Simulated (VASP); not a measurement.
# AlAs (F-43m) in VASP: vibrations by perturbation theory with PBE

Aim: the vibrations by perturbation theory of AlAs with PBE.

Everything below comes from runs of VASP 6.6.1. Logs are shortened: lines on timing, memory, paths and dates and some standing lists are left out, and cuts for length are marked.

## 1. The cell of the first run

It takes space group F-43m (No. 216, cubic). Conventional cell: a = 5.729 Å, b = 5.729 Å, c = 5.729 Å, α = 90.00°, β = 90.00°, γ = 90.00°. Al (site symmetry -43m) has 4 As at 2.48 Å within 3.3 Å. Within 3.3 Å of As (site symmetry -43m) lie 4 Al at 2.48 Å.

## 2. Vibrations by perturbation theory, PBE

Input file INCAR:

```
SYSTEM = AlAs
PREC     = Accurate       ! precision mode
ENCUT    = 500            ! plane-wave cutoff, eV
EDIFF    = 1E-8           ! SCF threshold, eV
ISMEAR   = 0              ! smearing method
SIGMA    = 0.01           ! smearing width, eV
LREAL    = .FALSE.        ! projectors in reciprocal space
LASPH    = .TRUE.         ! aspherical terms in the spheres
NELM     = 120            ! most SCF steps
ALGO     = Normal         ! electronic algorithm
ISIF     = 2              ! what is computed and relaxed
LWAVE    = .FALSE.        ! write WAVECAR
LCHARG   = .FALSE.        ! write CHGCAR
GGA      = PE             ! functional
NBANDS   = 11             ! bands
IBRION   = 8              ! ionic algorithm
NSW      = 1              ! ionic steps
LEPSILON = .TRUE.         ! dielectric tensor by DFPT
GGA_COMPAT= .FALSE.
```

Input file KPOINTS:

```
Automatic mesh
0
G
  8 8 8
  0 0 0
```

Input file POSCAR:

```
AlAs
1.0
    0.0000000000      2.8643862665      2.8643862665
    2.8643862665      0.0000000000      2.8643862665
    2.8643862665      2.8643862665      0.0000000000
Al As
1 1
Direct
    0.0000000000      0.0000000000      0.0000000000
    0.2500000000      0.2500000000      0.2500000000
```

Potentials or basis: VASP PAW PBE potentials, release 64 (Al, As).

Launch:

```
cat potpaw_PBE.64/Al/POTCAR potpaw_PBE.64/As/POTCAR > POTCAR
mpirun -np 1 vasp_std > vasp.out
```

OUTCAR:

```text
SYSTEM = AlAs
   PREC = Accurate
   ENCUT = 500
   EDIFF = 1E-8
   ISMEAR = 0
   LREAL = .FALSE.
   LASPH = .TRUE.
   NELM = 120
   ISIF = 2
   GGA = PE
   IBRION = 8
   NSW = 1
   LEPSILON = .TRUE.

 ion  position               nearest neighbor table
   1  0.000  0.000  0.000-   2 2.48   2 2.48   2 2.48   2 2.48
   2  0.250  0.250  0.250-   1 2.48   1 2.48   1 2.48   1 2.48

  LATTYP: Found a face centered cubic cell.
 ALAT       =     5.7287725330

  Lattice vectors:

 A1 = (   0.0000000000,   2.8643862665,   2.8643862665)
 A2 = (   2.8643862665,   0.0000000000,   2.8643862665)
 A3 = (   2.8643862665,   2.8643862665,   0.0000000000)

Analysis of symmetry for initial positions (statically):
=====================================================================
 Subroutine PRICEL returns:
 Original cell was already a primitive cell.

 Routine SETGRP: Setting up the symmetry group for a
 face centered cubic supercell.

 Subroutine GETGRP returns: Found 24 space group operations
 (whereof 24 operations were pure point group operations)
 out of a pool of 48 trial point group operations.

The static configuration has the point symmetry T_d .

Analysis of symmetry for dynamics (positions and initial velocities):
=====================================================================
 Subroutine PRICEL returns:
 Original cell was already a primitive cell.

 Routine SETGRP: Setting up the symmetry group for a
 face centered cubic supercell.

 Subroutine GETGRP returns: Found 24 space group operations
 (whereof 24 operations were pure point group operations)
 out of a pool of 48 trial point group operations.

The dynamic configuration has the point symmetry T_d .

 Subroutine INISYM returns: Found 24 space group operations
 (whereof 24 operations are pure point group operations),
 and found     1 'primitive' translations

[... 569 lines left out ...]
     0.00000 -6.97398  0.00038

 MACROSCOPIC STATIC DIELECTRIC TENSOR (including local field effects in DFT)
 ------------------------------------------------------
          10.090358     0.000000    -0.000000
           0.000000    10.090358    -0.000000
          -0.000000    -0.000000    10.090358
 ------------------------------------------------------

 PIEZOELECTRIC TENSOR (including local field effects)  for field in x, y, z        (e  Angst)
          XX          YY          ZZ          XY          YZ          ZX
  --------------------------------------------------------------------------------
  x    -0.00000     0.00000     0.00000     0.00000    -1.98564    -0.00000
  y    -0.00000    -0.00000    -0.00000    -0.00000     0.00000    -1.98564
  z    -0.00000    -0.00000     0.00000    -1.98564    -0.00000     0.00000

 PIEZOELECTRIC TENSOR (including local field effects)  for field in x, y, z        (C/m^2)
          XX          YY          ZZ          XY          YZ          ZX
  --------------------------------------------------------------------------------
  x    -0.00000     0.00000     0.00000     0.00000    -0.67684    -0.00000
  y    -0.00000    -0.00000    -0.00000    -0.00000     0.00000    -0.67684
  z    -0.00000    -0.00000     0.00000    -0.67684    -0.00000     0.00000

 BORN EFFECTIVE CHARGES (including local field effects) (in |e|, cummulative output)
 ---------------------------------------------------------------------------------
 ion    1
    1     2.17189    -0.00000     0.00000
    2     0.00000     2.17189     0.00000
    3    -0.00000     0.00000     2.17189
 ion    2
    1    -2.17189     0.00000    -0.00000
    2    -0.00000    -2.17189    -0.00000
    3     0.00000    -0.00000    -2.17189

 INTERNAL STRAIN TENSOR FOR ION    2 for displacements in x,y,z  (eV/Angst):
          X           Y           Z          XY          YZ          ZX
  --------------------------------------------------------------------------------
  x     0.00000     0.00000     0.00000     0.00000    -6.97398     0.00000
  y     0.00000     0.00000     0.00000     0.00000     0.00000    -6.97398
  z     0.00000     0.00000     0.00000    -6.97398     0.00000     0.00000

 SECOND DERIVATIVES (NOT SYMMETRIZED)
 ------------------------------------
               1X          1Y          1Z          2X          2Y          2Z
  1X    -8.769418    0.000000    0.000000    8.769418    0.000000    0.000000
  1Y     0.000000   -8.769418    0.000000    0.000000    8.769418    0.000000
  1Z     0.000000    0.000000   -8.769418    0.000000    0.000000    8.769418
  2X     8.769565    0.000000    0.000000   -8.769565    0.000000    0.000000
  2Y     0.000000    8.769565    0.000000    0.000000   -8.769565    0.000000
  2Z     0.000000    0.000000    8.769565    0.000000    0.000000   -8.769565

 Eigenvectors and eigenvalues of the dynamical matrix
 ----------------------------------------------------

   1 f  =   10.394338 THz    65.309554 2PiTHz  346.717808 cm-1    42.987510 meV
             X         Y         Z           dx          dy          dz
      0.000000  0.000000  0.000000     0.000000    0.857453    0.000000
      1.432193  1.432193  1.432193     0.000000   -0.514563    0.000000
[... 21 lines left out ...]
   6 f/i=    0.000039 THz     0.000243 2PiTHz    0.001287 cm-1     0.000160 meV
             X         Y         Z           dx          dy          dz
      0.000000  0.000000  0.000000     0.000000    0.000000   -0.514563
      1.432193  1.432193  1.432193     0.000000    0.000000   -0.857453

--------------------------------------------------------------------------------------------------------

 MACROSCOPIC STATIC DIELECTRIC TENSOR IONIC CONTRIBUTION
 ------------------------------------------------------
           2.070822     0.000000     0.000000
           0.000000     2.070822     0.000000
           0.000000     0.000000     2.070822
 ------------------------------------------------------

 ELASTIC MODULI CONTR FROM IONIC RELAXATION (kBar)
 Direction    XX          YY          ZZ          XY          YZ          ZX
 --------------------------------------------------------------------------------
 XX          -0.0000     -0.0000     -0.0000      0.0000      0.0000     -0.0000
 YY          -0.0000     -0.0000     -0.0000      0.0000      0.0000      0.0000
 ZZ          -0.0000     -0.0000     -0.0000      0.0000      0.0000     -0.0000
 XY           0.0000      0.0000      0.0000   -186.6232      0.0000      0.0000
 YZ           0.0000      0.0000      0.0000      0.0000   -186.6232      0.0000
 ZX          -0.0000      0.0000     -0.0000      0.0000      0.0000   -186.6232
 --------------------------------------------------------------------------------

 PIEZOELECTRIC TENSOR IONIC CONTR  for field in x, y, z        (C/m^2)
          XX          YY          ZZ          XY          YZ          ZX
  --------------------------------------------------------------------------------
  x    -0.00000    -0.00000    -0.00000     0.00000     0.58496    -0.00000
  y     0.00000    -0.00000     0.00000     0.00000     0.00000     0.58496
  z    -0.00000    -0.00000    -0.00000     0.58496    -0.00000     0.00000
```

stdout:

```text
POSCAR found type information on POSCAR AlAs
 POSCAR found :  2 types and       2 ions
 scaLAPACK will be used
 LDA part: xc-table for (Slater+PW92), standard interpolation
 POSCAR, INCAR and KPOINTS ok, starting setup
 FFT: planning ... GRIDC
 FFT: planning ... GRID_SOFT
 FFT: planning ... GRID
 WAVECAR not read
 entering main loop
[... 24 lines left out ...]
 dielectric tensor                  component  3 :     2.282     2.137    10.090
 Linear response DOF=           2
 Linear response progress:
 first order change of Fermi-energy   0.15243E-04
 force on displaced ion       1 direction 1 :  -8.769  -0.000  -0.000
 Born effective charge ion    1 direction 1 :   2.130   0.000   0.000
 Linear response progress:
 first order change of Fermi-energy   0.31822E-03
 force on displaced ion       2 direction 1 :  -8.770   0.000   0.000
 Born effective charge ion    2 direction 1 :  -2.219   0.000   0.000
 Born effective charges drift removed
 Linear response finished
```

Wall time 4.6 min (1 thread of AMD EPYC 7R13 (Zen 3), shared host); peak memory 0.24 GiB.

Results:

| Quantity | Value |
| --- | --- |
| Electronic dielectric tensor (diagonal) | 10.09 |
| Born charges (mean of the diagonal) | Al +2.17; As -2.17 e |
| Highest phonon frequency at Γ, LO-TO splitting left out | 347 cm⁻¹ |

Phonon frequencies in cm⁻¹ (negative: imaginary):
| q point | frequencies |
| --- | --- |
| (0.000, 0.000, 0.000) | 0 0 0 347 347 347 |

Electronic dielectric tensor:
```
10.09  0.00  0.00
 0.00 10.09  0.00
 0.00  0.00 10.09
```

Born effective charge tensors (e):
atom 1, Al
```
2.17 0.00 0.00
0.00 2.17 0.00
0.00 0.00 2.17
```
atom 2, As
```
-2.17  0.00  0.00
 0.00 -2.17  0.00
 0.00  0.00 -2.17
```
